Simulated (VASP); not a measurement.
# WC (P-6m2) in VASP: further runs

Runs on WC. Level: PBE. Tasks: electric field gradients.

Program: VASP 6.6.1. These are calculated values, not measurements. Logs are shortened: lines on timing, memory, paths and dates and some standing lists are left out, and cuts for length are marked.

## 1. The cell of the first run

It takes space group P-6m2 (No. 187, hexagonal). Conventional cell: a = 2.901 Å, b = 2.901 Å, c = 2.829 Å, α = 90.00°, β = 90.00°, γ = 120.00°. W (site symmetry -6m2) has 6 C at 2.19 Å and 8 W at 2.83 to 2.90 Å within 3.0 Å. Within 3.0 Å of C (site symmetry -6m2) lie 6 W at 2.19 Å and 8 C at 2.83 to 2.90 Å.

## 2. Electric field gradients, PBE

INCAR reads:

```
SYSTEM = WC
  PREC = Accurate
  ENCUT = 1000
  EDIFF = 1E-8
  ISMEAR = -1
  SIGMA = 0.05
  LREAL = .FALSE.
  LASPH = .TRUE.
  NELM = 120
  ALGO = Normal
  ISIF = 2
  LWAVE = .FALSE.
  LCHARG = .FALSE.
  GGA = PE
  LEFG = .TRUE.
  NBANDS = 16
  GGA_COMPAT = .FALSE.
```

KPOINTS reads:

```
Automatic mesh
0
G
  14 14 13
  0 0 0
```

POSCAR reads:

```
WC
1.0
    2.9005014360      0.0000000000      0.0000000000
   -1.4502507180      2.5119079273      0.0000000000
    0.0000000000      0.0000000000      2.8290000000
W C
1 1
Direct
    0.0000000000      0.0000000000      0.0000000000
    0.6666666667      0.3333333333      0.5000000000
```

Potentials or basis: VASP PAW PBE potentials, release 64 (W_sv, C_h).

The run is started by

```bash
$ cat potpaw_PBE.64/W_sv/POTCAR potpaw_PBE.64/C_h/POTCAR > POTCAR
$ mpirun -np 1 vasp_std > vasp.out
```

OUTCAR:

```text
SYSTEM = WC
   PREC = Accurate
   ENCUT = 1000
   EDIFF = 1E-8
   ISMEAR = -1
   LREAL = .FALSE.
   LASPH = .TRUE.
   NELM = 120
   ISIF = 2
   GGA = PE

 ion  position               nearest neighbor table
   1  0.000  0.000  0.000-   2 2.19   2 2.19   2 2.19   2 2.19   2 2.19   2 2.19
   2  0.667  0.333  0.500-   1 2.19   1 2.19   1 2.19   1 2.19   1 2.19   1 2.19

  LATTYP: Found a hexagonal cell.
 ALAT       =     2.9005014360
 C/A-ratio  =     0.9753485949

  Lattice vectors:

 A1 = (   2.9005014360,   0.0000000000,   0.0000000000)
 A2 = (  -1.4502507180,   2.5119079273,   0.0000000000)
 A3 = (   0.0000000000,   0.0000000000,   2.8290000000)

Analysis of symmetry for initial positions (statically):
=====================================================================
 Subroutine PRICEL returns:
 Original cell was already a primitive cell.

 Routine SETGRP: Setting up the symmetry group for a
 hexagonal supercell.

 Subroutine GETGRP returns: Found 12 space group operations
 (whereof 12 operations were pure point group operations)
 out of a pool of 24 trial point group operations.

The static configuration has the point symmetry D_3h.

Analysis of symmetry for dynamics (positions and initial velocities):
=====================================================================
 Subroutine PRICEL returns:
 Original cell was already a primitive cell.

 Routine SETGRP: Setting up the symmetry group for a
 hexagonal supercell.

 Subroutine GETGRP returns: Found 12 space group operations
 (whereof 12 operations were pure point group operations)
 out of a pool of 24 trial point group operations.

The dynamic configuration has the point symmetry D_3h.

 Subroutine INISYM returns: Found 12 space group operations
 (whereof 12 operations are pure point group operations),
 and found     1 'primitive' translations

----------------------------------------------------------------------------------------

                                     Primitive cell

  volume of cell :      20.6115

  direct lattice vectors                    reciprocal lattice vectors
     2.900501436  0.000000000  0.000000000     0.344767973  0.199051882  0.000000000
    -1.450250718  2.511907927  0.000000000     0.000000000  0.398103764  0.000000000
     0.000000000  0.000000000  2.829000000     0.000000000  0.000000000  0.353481796

  length of vectors
     2.900501436  2.900501436  2.829000000     0.398103764  0.398103764  0.353481796

  position of ions in fractional coordinates (direct lattice)
     0.000000000  0.000000000  0.000000000
     0.666666667  0.333333333  0.500000000

  ion indices of the primitive-cell ions
   primitive index   ion index
                 1           1
                 2           2

----------------------------------------------------------------------------------------

 KPOINTS: Automatic mesh

Automatic generation of k-mesh.
 Grid dimensions read from file:
 generate k-points for:   14   14   13

 Generating k-lattice:

  Cartesian coordinates                     Fractional coordinates (reciprocal lattice)
     0.024626284  0.014217992  0.000000000     0.071428571 -0.000000000  0.000000000
     0.000000000  0.028435983  0.000000000     0.000000000  0.071428571  0.000000000
     0.000000000  0.000000000  0.027190907     0.000000000  0.000000000  0.076923077

  Length of vectors
     0.028435983  0.028435983  0.027190907

  Shift w.r.t. Gamma in fractional coordinates (k-lattice)
     0.000000000  0.000000000  0.000000000

 Subroutine IBZKPT returns following result:
 ===========================================

 Found    168 irreducible k-points:

 Following reciprocal coordinates:
            Coordinates               Weight
  0.000000  0.000000  0.000000      1.000000
  0.071429  0.000000  0.000000      6.000000
  0.142857  0.000000  0.000000      6.000000
  0.214286  0.000000  0.000000      6.000000
  0.285714  0.000000  0.000000      6.000000
  0.357143  0.000000  0.000000      6.000000
[... 16 lines left out ...]
  0.285714  0.285714  0.000000      6.000000
  0.357143  0.285714  0.000000      6.000000
 [... further k-points ...]
   k-points           NKPTS =    168   k-points in BZ     NKDIM =    168   number of bands    NBANDS=     16
   number of dos      NEDOS =    301   number of ions     NIONS =      2
   total plane-waves  NPLWV =  27000
   dimension x,y,z NGX =    30 NGY =   30 NGZ =   30
   dimension x,y,z NGXF=    60 NGYF=   60 NGZF=   60
   ions per type =               1   1
   NGX,Y,Z   is equivalent  to a cutoff of  17.19, 17.19, 17.63 a.u.
   NGXF,Y,Z  is equivalent  to a cutoff of  34.39, 34.39, 35.26 a.u.
 SYSTEM =  WC
   PREC   = accura    normal or accurate (medium, high low for compatibility)
   ISTART =      0    job   : 0-new  1-cont  2-samecut
   ICHARG =      2    charge: 1-file 2-atom 10-const
   ISPIN  =      1    spin polarized calculation?
   LNONCOLLINEAR =      F non collinear calculations
   LSORBIT =      F    spin-orbit coupling
   LASPH  =      T    aspherical Exc in radial PAW
   ENCUT  = 1000.0 eV  73.50 Ry    8.57 a.u.   7.48  7.48  7.29*2*pi/ulx,y,z
   NELM   =    120;   NELMIN=  2; NELMDL= -5     # of ELM steps
   EDIFF  = 0.1E-07   stopping-criterion for ELM
   LREAL  =      F    real-space projection
   EDIFFG = 0.1E-06   stopping-criterion for IOM
   NSW    =      0    number of steps for IOM
   IBRION =     -1    ionic relax: 0-MD 1-quasi-New 2-CG
   NFREE  =      0    steps in history (QN), initial steepest desc. (CG)
   ISIF   =      2    stress and relaxation
   ISYM   =      2    0-nonsym 1-usesym 2-fastsym
   POTIM  = 0.5000    time-step for ionic-motion
   TEBEG  =    0.0;   TEEND  =   0.0 temperature during run
   PSTRESS=    0.0 pullay stress
   NELECT =      18.0000    total number of electrons
   NUPDOWN=      -1.0000    fix difference up-down
   EMIN   =  10.00;   EMAX   =-10.00  energy-range for DOS
   EFERMI =   0.00;   METHOD = LEGACY
   ISMEAR =    -1;   SIGMA  =   0.05  broadening in eV -4-tet -1-fermi 0-gaus
   EFERMI_NEDOS =   21; number of points for ismear=-14 and -15
   IALGO  =     38    algorithm
   IMIX   =      4    mixing-type and parameters
     AMIX     =   0.40;   BMIX     =  1.00
     AMIX_MAG =   1.60;   BMIX_MAG =  1.00
  volume/ion in A,a.u.               =      10.31        69.55
  Fermi-wavevector in a.u.,A,eV,Ry     =   1.564813  2.957068 33.315762  2.448639
  Thomas-Fermi vector in A             =   2.667381
   LORBIT       =      0    0 simple, 1 ext, 2 COOP (PROOUT), +10 PAW based schemes
   GGA     = PE    functional components
   LHFCALC =     F    Hartree Fock is set to
   AEXX    =    0.0000 exact exchange contribution
   IVDW    =     0    specifies the selected vdW correction
   LEPSILON=     F    determine dielectric tensor
   LRPA    =     F    only Hartree local field effects (RPA)
 non-spin polarized calculation
  energy-cutoff  :     1000.00
  volume of cell :       20.61
 maximum number of plane-waves:      1509
 NGX is ok and might be reduce to    30

 number of electron      18.0000001 magnetization

 Free energy of the ion-electron system (eV)
  ---------------------------------------------------
  ext. energy  EPLUGINS =         0.00000000
  ---------------------------------------------------
  free energy    TOTEN  =       -22.44241138 eV

  energy without entropy =      -22.43987424  energy(sigma->0) =      -22.44114281

 E-fermi :  11.5055     XC(G=0): -13.8728

 val. band max:       11.4748417934   @ k =   0.4286   0.0714   0.4615
 cond. band min:      11.5668065160   @ k =   0.5000   0.0000   0.3846
 fundamental gap:      0.0919647226
 Fermi energy:        11.5054551219

 k-point     1 :       0.0000    0.0000    0.0000
  band No.  band energies     occupation
      1     -62.4789      2.00000
      2     -26.4579      2.00000
      3     -26.3561      2.00000
      4     -26.3561      2.00000
      5      -2.9935      2.00000
      6       7.1601      2.00000
[... 8 lines left out ...]
     15      25.9275      0.00000
     16      28.3052      0.00000
[... 419 lines left out ...]
 k-point    24 :       0.3571    0.2857    0.0000
  band No.  band energies     occupation
      1     -62.4117      2.00000
      2     -27.0038      2.00000
      3     -26.8666      2.00000
      4     -26.3303      2.00000
      5       1.0908      2.00000
      6       4.8672      2.00000
[... 8 lines left out ...]
     15      26.8298      0.00000
     16      27.8326      0.00000

 [... further k-points ...]

------------------------ aborting loop because EDIFF is reached ----------------------------------------

  FORCE on cell =-STRESS in cart. coord.  units (eV):
  Direction    XX          YY          ZZ          XY          YZ          ZX
  --------------------------------------------------------------------------------------
  -------------------------------------------------------------------------------------
  Total        1.1929233      1.1929233      1.3315995      0.0000000      0.0000000      0.0000000
  in kB       92.7285273     92.7285273    103.5081308      0.0000000      0.0000000      0.0000000
  external PRESSURE =      96.3217285 kB  Pullay stress =       0.0000000 kB

 VOLUME and BASIS-vectors are now :
 -----------------------------------------------------------------------------
  energy-cutoff  :     1000.00
  volume of cell :       20.61
      direct lattice vectors                 reciprocal lattice vectors
     2.900501436  0.000000000  0.000000000     0.344767973  0.199051882  0.000000000
    -1.450250718  2.511907927  0.000000000     0.000000000  0.398103764  0.000000000
     0.000000000  0.000000000  2.829000000     0.000000000  0.000000000  0.353481796

 POSITION                                       TOTAL-FORCE (eV/Angst)
 -----------------------------------------------------------------------------------
      0.00000      0.00000      0.00000         0.000000      0.000000      0.000000
      1.45025      0.83730      1.41450        -0.000000     -0.000000      0.000000
 -----------------------------------------------------------------------------------
    total drift:                               -0.000000      0.000000      0.000000

  FREE ENERGIE OF THE ION-ELECTRON SYSTEM (eV)
  ---------------------------------------------------
  free  energy   TOTEN  =       -22.4424113801 eV

  energy  without entropy=      -22.4398742359  energy(sigma->0) =      -22.44114281

 Electric field gradients (V/A^2)
---------------------------------------------------------------------
 ion       V_xx      V_yy      V_zz      V_xy      V_xz      V_yz
---------------------------------------------------------------------
   1      69.747    69.747  -139.493    -0.000     0.000     0.000
   2       0.037     0.037    -0.075     0.000     0.000    -0.000
---------------------------------------------------------------------

 Electric field gradients after diagonalization (V/A^2)
 (convention: |V_zz| > |V_xx| > |V_yy|)
----------------------------------------------------------------------
 ion       V_xx      V_yy      V_zz     asymmetry (V_yy - V_xx)/ V_zz
----------------------------------------------------------------------
   1      69.747    69.747  -139.493       0.000
   2       0.038     0.037    -0.075       0.004
----------------------------------------------------------------------

           NMR quadrupolar parameters

 Cq : quadrupolar parameter    Cq=e*Q*V_zz/h
 eta: asymmetry parameters     (V_yy - V_xx)/ V_zz
 Q  : nuclear electric quadrupole moment in mb (millibarn)
----------------------------------------------------------------------
 ion       Cq(MHz)       eta       Q (mb)
----------------------------------------------------------------------
   1      -0.337       0.000       1.000
   2      -0.000       0.004       1.000
----------------------------------------------------------------------
```

Run time: 2.2 min. Hardware: 1 thread of Intel Xeon 6975P-C (Granite Rapids), shared host; peak memory 0.28 GiB.

Results:

* Free energy: -22.4424 eV
* Pressure: 9.6 GPa
* Band gap on the k mesh: zero (bands 9 and 10 overlap by 1.32 eV)
* Largest electric field gradient by atom: W -139.5; C -0.1 V/Å²

Levels at points of the mesh, in eV from the Fermi level:
| k point | band 7 | band 8 | band 9 | band 10 | band 11 | band 12 |
| --- | --- | --- | --- | --- | --- | --- |
| (0.00, 0.00, 0.00) | -3.36 | -3.36 | 0.10 | 3.27 | 3.27 | 5.67 |
| (0.50, 0.00, 0.00) | -3.64 | -3.60 | -0.47 | 2.37 | 4.58 | 4.93 |

Electric field gradients, principal values (V/Å²):
```csv
atom,least,middle,greatest (by size)
1 W,69.747,69.747,-139.493
2 C,0.037,0.038,-0.075
```

Caveat: the cell stands under pressure; without QUAD_EFG the Cq values of the log hold for a quadrupole moment of 1 mb, not for the nuclei; spin-orbit coupling is left out, which moves the levels of the heavy elements.

(Continued in part 2 of 2.)

The gap in the log of VASP goes by the Fermi energy; the results here count the filled bands.